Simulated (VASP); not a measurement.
# ZnO (zincite) (P6_3mc) in VASP: further runs

ZnO (zincite) is run at these levels: PBE; tasks: single point.

All numbers are computed with VASP 6.6.1; they aren't measurements. Logs are shortened: lines on timing, memory, paths and dates and some standing lists are left out, and cuts for length are marked.

**What was measured.**

“Electronic structure of alkaline earth and post-transition metal oxides”, 2009, arxiv:0908.1581 quotes, for a bulk crystal of ZnO: band gap 3.37 eV.

The results are compared with them further down.

### Step 1. The cell of the first run

The structure is hexagonal, space group P6_3mc (No. 186). Conventional cell: a = 3.279 Å, b = 3.279 Å, c = 5.293 Å, α = 90.00°, β = 90.00°, γ = 120.00°. Within 2.6 Å of Zn (site symmetry 3m) lie 4 O at 2.00 to 2.01 Å. Within 2.6 Å of O (site symmetry 3m) lie 4 Zn at 2.00 to 2.01 Å.

### Step 2. Single point, PBE

Input file INCAR:

```
SYSTEM = ZnO
PREC = Accurate
ENCUT = 520
EDIFF = 1E-6
ISMEAR = 0
SIGMA = 0.01
LREAL = Auto
LASPH = .TRUE.
NELM = 100
ALGO = Normal
ISIF = 2
LWAVE = .FALSE.
LCHARG = .FALSE.
GGA = PE
NBANDS = 246
```

Input file KPOINTS:

```
Automatic mesh
0
Gamma
  2 2 2
  0.5 0.5 0.5
```

Input file POSCAR:

```
ZnO
1.0
    3.2794860173     -5.6802364047      5.2932739962
    3.2794860173      5.6802364047      5.2932739962
   -6.5589720346      0.0000000000      5.2932739962
Zn O
24 24
Direct
    0.4999895298      0.3333228631      0.6666561965
    0.8333228631      0.6666561965      0.9999895298
    0.1666561965      0.4999895298      0.8333228631
    0.6666561965      0.4999895298      0.3333228631
    0.9999895298      0.3333228631      0.1666561965
    0.3333228631      0.6666561965      0.4999895298
    0.6666561965      0.9999895298      0.8333228631
    0.9999895298      0.8333228631      0.6666561965
    0.3333228631      0.1666561965      0.9999895298
    0.4999895298      0.8333228631      0.1666561965
    0.8333228631      0.1666561965      0.4999895298
    0.1666561965      0.9999895298      0.3333228631
    0.8333228631      0.4999895298      0.6666561965
    0.1666561965      0.8333228631      0.9999895298
    0.4999895298      0.6666561965      0.8333228631
    0.9999895298      0.6666561965      0.3333228631
    0.3333228631      0.4999895298      0.1666561965
    0.6666561965      0.8333228631      0.4999895298
    0.9999895298      0.1666561965      0.8333228631
    0.3333228631      0.9999895298      0.6666561965
    0.6666561965      0.3333228631      0.9999895298
    0.8333228631      0.9999895298      0.1666561965
    0.1666561965      0.3333228631      0.4999895298
    0.4999895298      0.1666561965      0.3333228631
    0.6263471369      0.2930138035      0.4596804702
    0.9596804702      0.6263471369      0.7930138035
    0.2930138035      0.4596804702      0.6263471369
    0.7930138035      0.4596804702      0.1263471369
    0.1263471369      0.2930138035      0.9596804702
    0.4596804702      0.6263471369      0.2930138035
    0.7930138035      0.9596804702      0.6263471369
    0.1263471369      0.7930138035      0.4596804702
    0.4596804702      0.1263471369      0.7930138035
    0.6263471369      0.7930138035      0.9596804702
    0.9596804702      0.1263471369      0.2930138035
    0.2930138035      0.9596804702      0.1263471369
    0.6263471369      0.4596804702      0.7930138035
    0.9596804702      0.7930138035      0.1263471369
    0.2930138035      0.6263471369      0.9596804702
    0.7930138035      0.6263471369      0.4596804702
    0.1263471369      0.4596804702      0.2930138035
    0.4596804702      0.7930138035      0.6263471369
    0.7930138035      0.1263471369      0.9596804702
    0.1263471369      0.9596804702      0.7930138035
    0.4596804702      0.2930138035      0.1263471369
    0.6263471369      0.9596804702      0.2930138035
    0.9596804702      0.2930138035      0.6263471369
    0.2930138035      0.1263471369      0.4596804702
```

Potentials or basis: VASP PAW PBE potentials, release 64 (Zn, O).

Run with:

```sh
> cat potpaw_PBE.64/Zn/POTCAR potpaw_PBE.64/O/POTCAR > POTCAR
> mpirun -np 1 vasp_std > vasp.out
```

OUTCAR:

```text
SYSTEM = ZnO
   PREC = Accurate
   ENCUT = 520
   EDIFF = 1E-6
   ISMEAR = 0
   LREAL = Auto
   LASPH = .TRUE.
   NELM = 100
   ISIF = 2
   GGA = PE

 ion  position               nearest neighbor table
   1  0.500  0.333  0.667-  33 2.00  25 2.00  27 2.00  37 2.01
   2  0.833  0.667  1.000-  34 2.00  26 2.00  28 2.00  38 2.01
   3  0.167  0.500  0.833-  27 2.00  29 2.00  26 2.00  39 2.01
   4  0.667  0.500  0.333-  28 2.00  25 2.00  30 2.00  40 2.01
   5  1.000  0.333  0.167-  35 2.00  29 2.00  28 2.00  41 2.01
   6  0.333  0.667  0.500-  32 2.00  30 2.00  27 2.00  42 2.01
[... 40 lines left out ...]
  47  0.960  0.293  0.626-  19 2.00  23 2.00  13 2.00  11 2.01
  48  0.293  0.126  0.460-  23 2.00  24 2.00  20 2.00  12 2.01

  LATTYP: Found a trigonal (rhomboedric) cell.
 ALAT       =     8.4284555970
 COS(alpha) =     0.0916215742

  Lattice vectors:

 A1 = (   3.2794860173,  -5.6802364047,   5.2932739962)
 A2 = (   3.2794860173,   5.6802364047,   5.2932739962)
 A3 = (  -6.5589720346,   0.0000000000,   5.2932739962)

Analysis of symmetry for initial positions (statically):
=====================================================================
 Subroutine PRICEL returns following result:

  LATTYP: Found a hexagonal cell.
 ALAT       =     3.2794860170
 C/A-ratio  =     1.6140559736

  Lattice vectors:

 A1 = (  -1.6397430090,  -2.8401182018,   0.0000000000)
 A2 = (   3.2794860170,   0.0000000006,   0.0000000000)
 A3 = (  -0.0000000007,   0.0000000011,   5.2932739962)

  12 primitive cells build up your supercell.

 Routine SETGRP: Setting up the symmetry group for a
 trigonal (rhombohedral) supercell.

 Subroutine GETGRP returns: Found  6 space group operations
 (whereof  3 operations were pure point group operations)
 out of a pool of 12 trial point group operations.

The static configuration has the point symmetry C_3 .
 The point group associated with its full space group is C_3v.

Analysis of symmetry for dynamics (positions and initial velocities):
=====================================================================
 Subroutine PRICEL returns following result:

  LATTYP: Found a hexagonal cell.
 ALAT       =     3.2794860170
 C/A-ratio  =     1.6140559736

  Lattice vectors:

 A1 = (  -1.6397430090,  -2.8401182018,   0.0000000000)
 A2 = (   3.2794860170,   0.0000000006,   0.0000000000)
 A3 = (  -0.0000000007,   0.0000000011,   5.2932739962)

  12 primitive cells build up your supercell.

 Routine SETGRP: Setting up the symmetry group for a
 trigonal (rhombohedral) supercell.

 Subroutine GETGRP returns: Found  6 space group operations
 (whereof  3 operations were pure point group operations)
 out of a pool of 12 trial point group operations.

The dynamic configuration has the point symmetry C_3 .
 The point group associated with its full space group is C_3v.

 Subroutine INISYM returns: Found  6 space group operations
 (whereof  3 operations are pure point group operations),
 and found    12 'primitive' translations

----------------------------------------------------------------------------------------

                                     Primitive cell

  volume of cell :      49.3022

  direct lattice vectors                    reciprocal lattice vectors
    -1.639743009 -2.840118202  0.000000000     0.000000000 -0.352098022  0.000000000
     3.279486017  0.000000001  0.000000000     0.304925831 -0.176049011  0.000000000
    -0.000000001  0.000000001  5.293273996     0.000000000  0.000000000  0.188918994

  length of vectors
     3.279486017  3.279486017  5.293273996     0.352098022  0.352098022  0.188918994

  position of ions in fractional coordinates (direct lattice)
     0.333333334  0.666666667  0.499968589
     0.666666667  0.333333334  0.999968589
     0.666666667  0.333333334  0.379041411
     0.333333334  0.666666668  0.879041411

  ion indices of the primitive-cell ions
   primitive index   ion index
                 1           1
                 2          23
                 3          33
                 4          37

----------------------------------------------------------------------------------------

 KPOINTS: Automatic mesh

Automatic generation of k-mesh.
 Grid dimensions read from file:
 generate k-points for:    2    2    2

 Generating k-lattice:

  Cartesian coordinates                     Fractional coordinates (reciprocal lattice)
     0.025410486 -0.044012253  0.031486499     0.500000000 -0.000000000 -0.000000000
     0.025410486  0.044012253  0.031486499    -0.000000000  0.500000000 -0.000000000
    -0.050820972  0.000000000  0.031486499    -0.000000000 -0.000000000  0.500000000

  Length of vectors
     0.059784369  0.059784369  0.059784369

  Shift w.r.t. Gamma in fractional coordinates (k-lattice)
     0.500000000  0.500000000  0.500000000

 Subroutine IBZKPT returns following result:
 ===========================================

 Found      2 irreducible k-points:

 Following reciprocal coordinates:
            Coordinates               Weight
  0.250000  0.250000  0.250000      2.000000
 -0.250000  0.250000  0.250000      6.000000
   k-points           NKPTS =      2   k-points in BZ     NKDIM =      2   number of bands    NBANDS=    246
   number of dos      NEDOS =    301   number of ions     NIONS =     48
   total plane-waves  NPLWV = 262144
   dimension x,y,z NGX =    64 NGY =   64 NGZ =   64
   dimension x,y,z NGXF=   128 NGYF=  128 NGZF=  128
   ions per type =              24  24
   NGX,Y,Z   is equivalent  to a cutoff of  12.62, 12.62, 12.62 a.u.
   NGXF,Y,Z  is equivalent  to a cutoff of  25.25, 25.25, 25.25 a.u.
 SYSTEM =  ZnO
   PREC   = accura    normal or accurate (medium, high low for compatibility)
   ISTART =      0    job   : 0-new  1-cont  2-samecut
   ICHARG =      2    charge: 1-file 2-atom 10-const
   ISPIN  =      1    spin polarized calculation?
   LNONCOLLINEAR =      F non collinear calculations
   LSORBIT =      F    spin-orbit coupling
   LASPH  =      T    aspherical Exc in radial PAW
   ENCUT  =  520.0 eV  38.22 Ry    6.18 a.u.  15.67 15.67 15.67*2*pi/ulx,y,z
   NELM   =    100;   NELMIN=  2; NELMDL= -5     # of ELM steps
   EDIFF  = 0.1E-05   stopping-criterion for ELM
   LREAL  =      T    real-space projection
   EDIFFG = 0.1E-04   stopping-criterion for IOM
   NSW    =      0    number of steps for IOM
   IBRION =     -1    ionic relax: 0-MD 1-quasi-New 2-CG
   NFREE  =      0    steps in history (QN), initial steepest desc. (CG)
   ISIF   =      2    stress and relaxation
   ISYM   =      2    0-nonsym 1-usesym 2-fastsym
   POTIM  = 0.5000    time-step for ionic-motion
   TEBEG  =    0.0;   TEEND  =   0.0 temperature during run
   PSTRESS=    0.0 pullay stress
   NELECT =     432.0000    total number of electrons
   NUPDOWN=      -1.0000    fix difference up-down
   EMIN   =  10.00;   EMAX   =-10.00  energy-range for DOS
   EFERMI =   0.00;   METHOD = LEGACY
   ISMEAR =     0;   SIGMA  =   0.01  broadening in eV -4-tet -1-fermi 0-gaus
   EFERMI_NEDOS =   21; number of points for ismear=-14 and -15
   IALGO  =     38    algorithm
   IMIX   =      4    mixing-type and parameters
     AMIX     =   0.40;   BMIX     =  1.00
     AMIX_MAG =   1.60;   BMIX_MAG =  1.00
  volume/ion in A,a.u.               =      12.33        83.18
  Fermi-wavevector in a.u.,A,eV,Ry     =   1.474190  2.785815 29.568675  2.173236
  Thomas-Fermi vector in A             =   2.588992
   LORBIT       =      0    0 simple, 1 ext, 2 COOP (PROOUT), +10 PAW based schemes
   GGA     = PE    functional components
   LHFCALC =     F    Hartree Fock is set to
   AEXX    =    0.0000 exact exchange contribution
   IVDW    =     0    specifies the selected vdW correction
   LEPSILON=     F    determine dielectric tensor
   LRPA    =     F    only Hartree local field effects (RPA)
 non-spin polarized calculation
 Gauss-broadening in eV      SIGMA  =   0.01
  energy-cutoff  :      520.00
  volume of cell :      591.63
 maximum number of plane-waves:     15929
 NGX is ok and might be reduce to    64
   NGX = 31   NGY = 31   NGZ = 31

 number of electron     431.9999979 magnetization

 Free energy of the ion-electron system (eV)
  ---------------------------------------------------
  ext. energy  EPLUGINS =         0.00000000
  ---------------------------------------------------
  free energy    TOTEN  =      -214.36705944 eV

  energy without entropy =     -214.36705944  energy(sigma->0) =     -214.36705944

 E-fermi :   0.9113     XC(G=0): -10.7258

 val. band max:        0.7863112322   @ k =   0.2500   0.2500   0.2500
 cond. band min:       2.7567432542   @ k =   0.2500   0.2500   0.2500
 fundamental gap:      1.9704320220
 Fermi energy:         0.9113222137

 k-point     1 :       0.2500    0.2500    0.2500
  band No.  band energies     occupation
      1     -16.8306      2.00000
      2     -16.5571      2.00000
      3     -16.5571      2.00000
      4     -16.5571      2.00000
      5     -16.3987      2.00000
      6     -16.3987      2.00000
[... 220 lines left out ...]
    227       6.2817      0.00000
    228       6.3950      0.00000

 k-point     2 :      -0.2500    0.2500    0.2500
  band No.  band energies     occupation
      1     -16.8103      2.00000
      2     -16.5997      2.00000
      3     -16.5692      2.00000
      4     -16.5692      2.00000
      5     -16.4421      2.00000
      6     -16.3872      2.00000
[... 220 lines left out ...]
    227       6.7180      0.00000
    228       6.7180      0.00000
 [bands above 228 left out]

------------------------ aborting loop because EDIFF is reached ----------------------------------------

  FORCE on cell =-STRESS in cart. coord.  units (eV):
  Direction    XX          YY          ZZ          XY          YZ          ZX
  --------------------------------------------------------------------------------------
  -------------------------------------------------------------------------------------
  Total        3.5248330      3.5248330      3.3884843      0.0000000     -0.0000000     -0.0000000
  in kB        9.5455577      9.5455577      9.1763136      0.0000000     -0.0000000     -0.0000000
  external PRESSURE =       9.4224763 kB  Pullay stress =       0.0000000 kB

 VOLUME and BASIS-vectors are now :
 -----------------------------------------------------------------------------
  energy-cutoff  :      520.00
  volume of cell :      591.63
      direct lattice vectors                 reciprocal lattice vectors
     3.279486017 -5.680236405  5.293273996     0.050820972 -0.088024505  0.062972998
     3.279486017  5.680236405  5.293273996     0.050820972  0.088024505  0.062972998
    -6.558972035  0.000000000  5.293273996    -0.101641944  0.000000000  0.062972998

 POSITION                                       TOTAL-FORCE (eV/Angst)
 -----------------------------------------------------------------------------------
     -1.63974     -0.94671      7.93974        -0.000000     -0.000000      0.001564
     -1.63974     -0.94671     13.23302         0.000000      0.000000      0.001564
     -3.27949      1.89341      7.93974        -0.000000     -0.000000      0.001564
      1.63974     -0.94671      7.93974        -0.000000     -0.000000      0.001564
      3.27949     -3.78682      7.93974        -0.000000     -0.000000      0.001564
      0.00000      1.89341      7.93974        -0.000000     -0.000000      0.001564
[... 40 lines left out ...]
     -0.00000     -3.78682      9.94628        -0.000000     -0.000000     -0.001564
     -1.63974     -0.94671      4.65301         0.000000     -0.000000     -0.001564
 -----------------------------------------------------------------------------------
    total drift:                               -0.000006      0.000002     -0.031216

  FREE ENERGIE OF THE ION-ELECTRON SYSTEM (eV)
  ---------------------------------------------------
  free  energy   TOTEN  =      -214.3670594371 eV

  energy  without entropy=     -214.3670594371  energy(sigma->0) =     -214.36705944
```

Run time: 9.9 min. Hardware: 1 thread of Intel Xeon Platinum 8259CL at 2.50GHz (Skylake/Cascade Lake), shared host; peak memory 0.65 GiB.

Results:

```yaml
Free_energy: -214.3671 eV
Pressure: 0.9 GPa
Band_gap_on_the_k_mesh: 1.97 eV
```

### Step 3. Single point, PBE (volume scaled by 0.91, then relaxed in part)

Input file INCAR:

```
PREC = Accurate
ENCUT = 910
EDIFF = 1E-6
ISMEAR = 0
SIGMA = 0.02
LREAL = False
LASPH = True
NELM = 120
ALGO = Normal
ISIF = 2
LWAVE = False
LCHARG = True
GGA = PE
LELF = True
LVHAR = True
NBANDS = 26
GGA_COMPAT = False
```

Input file KPOINTS:

```
regular mesh
0
Gamma
  9 9 6
```

Input file POSCAR:

```
ZnO
1.0
    3.1779928422      0.0000000000      0.0000000000
   -1.5889964211      2.7522225344      0.0000000000
    0.0000000000      0.0000000000      5.1294583152
Zn O
2 2
Direct
    0.3333333333      0.6666666667      0.4999685893
    0.6666666667      0.3333333333     -0.0000314107
    0.6666666667      0.3333333333      0.3790414107
    0.3333333333      0.6666666667      0.8790414107
```

Potentials or basis: VASP PAW PBE potentials, release 64 (Zn, O_h).

Run with:

```sh
> cat potpaw_PBE.64/Zn/POTCAR potpaw_PBE.64/O_h/POTCAR > POTCAR
> mpirun -np 1 vasp_std > vasp.out
```

It took 57 s on 1 thread of Intel Xeon 6975P-C (Granite Rapids), shared host; peak memory 0.28 GiB.

The run converged. Its results:

```yaml
Free_energy: -17.6494 eV
Pressure: 16.1 GPa
Largest_force: 0.006 eV/Å
Band_gap_on_the_k_mesh: 0.87 eV, direct
```

Forces in eV/Å, atoms in the order of the input:
```
Zn   0.000  0.000  0.006
Zn   0.000  0.000  0.006
O    0.000  0.000 -0.006
O    0.000  0.000 -0.006
```

Stress tensor (GPa, compression positive):
```
16.12  0.00  0.00
 0.00 16.12  0.00
 0.00  0.00 15.99
```

Levels at points of the mesh, in eV from the valence-band top:
```
           k point  band 15  band 16  band 17  band 18  band 19  band 20  band 21  band 22
(0.00, 0.00, 0.00)    -0.86    -0.11     0.00     0.00     0.87     5.45     8.38    13.21
(0.00, 0.00, 0.50)    -0.43    -0.43    -0.43    -0.43     3.58     3.58    10.29    10.29
```

Caveat: the cutoff is under 1.25 times the usual one of these potentials, so pressure, stress and relaxed cells hold a basis-set (Pulay) error.

### Step 4. Single point, PBE (volume scaled by 0.88, then relaxed in part)

Input file INCAR:

```
PREC = Accurate
ENCUT = 910
EDIFF = 1E-6
ISMEAR = 0
SIGMA = 0.02
LREAL = F
LASPH = T
NELM = 120
ALGO = Normal
ISIF = 2
LWAVE = F
LCHARG = T
GGA = PE
LELF = T
LVHAR = T
NBANDS = 26
GGA_COMPAT = F
```

KPOINTS is that of step 3.

Input file POSCAR:

```
ZnO
1.0
    3.1429504657      0.0000000000      0.0000000000
   -1.5714752328      2.7218749461      0.0000000000
    0.0000000000      0.0000000000      5.0715830451
Zn O
2 2
Direct
    0.3333333333      0.6666666667      0.4999627632
    0.6666666667      0.3333333333     -0.0000372368
    0.6666666667      0.3333333333      0.3790472368
    0.3333333333      0.6666666667      0.8790472368
```

Run with:

```sh
> cat potpaw_PBE.64/Zn/POTCAR potpaw_PBE.64/O_h/POTCAR > POTCAR
> mpirun -np 1 vasp_std > vasp.out
```

Wall time 2.5 min (1 thread of Intel Xeon Platinum 8488C (Sapphire Rapids), shared host); peak memory 0.28 GiB.

It converged, with:

```
Free energy            : -17.4658 eV
Pressure               : 23.1 GPa
Largest force          : 0.006 eV/Å
Band gap on the k mesh : 0.91 eV, direct
```

Forces in eV/Å, atoms in the order of the input:
```
Zn   0.000  0.000  0.006
Zn   0.000  0.000  0.006
O    0.000  0.000 -0.006
O    0.000  0.000 -0.006
```

Stress tensor (GPa, compression positive):
```
23.17  0.00  0.00
 0.00 23.17  0.00
 0.00  0.00 23.06
```

Levels at points of the mesh, in eV from the valence-band top:
```tsv
k point	band 16	band 17	band 18	band 19	band 20	band 21
(0.00, 0.00, 0.00)	-0.12	0.00	0.00	0.91	5.57	8.50
(0.00, 0.00, 0.50)	-0.45	-0.45	-0.45	3.66	3.66	10.43
```

Caveat: the cutoff is under 1.25 times the usual one of these potentials, so pressure, stress and relaxed cells hold a basis-set (Pulay) error.

### Step 5. The runs side by side

| potentials or basis | cell | k mesh | cutoff (eV) | smearing | second run | gap on the mesh (eV) | pressure (GPa) | largest force (eV/Å) |
| --- | --- | --- | --- | --- | --- | --- | --- | --- |
| VASP PAW PBE potentials, release 64 (Zn, O) | a = 8.428 Å, angles 84.7°, 48 atoms | 2 × 2 × 2, shifted | 520 | gaussian 0.01 eV | - | 1.97 | 0.9 | - |
| VASP PAW PBE potentials, release 64 (Zn, O_h) | a = 3.178, b = 3.178, c = 5.129 Å, angles 90.0, 90.0, 120.0°, 4 atoms | 9 × 9 × 6 | 910 | gaussian 0.02 eV | hard_potentials | 0.87 | 16.1 | 0.01 |
| VASP PAW PBE potentials, release 64 (Zn, O_h) | a = 3.143, b = 3.143, c = 5.072 Å, angles 90.0, 90.0, 120.0°, 4 atoms | 9 × 9 × 6 | 910 | gaussian 0.02 eV | hard_potentials | 0.91 | 23.1 | 0.01 |

Alike in all rows: task single point; level PBE; no spin polarisation.

Caveats: the cutoff is under 1.25 times the usual one of these potentials, so pressure, stress and relaxed cells hold a basis-set (Pulay) error (some runs).

Absolute energies hang on the potentials; compare differences alone.

### Step 6. Against experiment

Step 2. Against the measured gap of ZnO, 3.37 eV (quoted in “Electronic structure of alkaline earth and post-transition metal oxides”, 2009, arxiv:0908.1581), the calculated 1.97 eV is off by -1.40 eV. The value is that of PBE on a finite k mesh, which can miss the band edges, without temperature or zero-point motion. Semilocal functionals fall short of measured gaps as a rule.
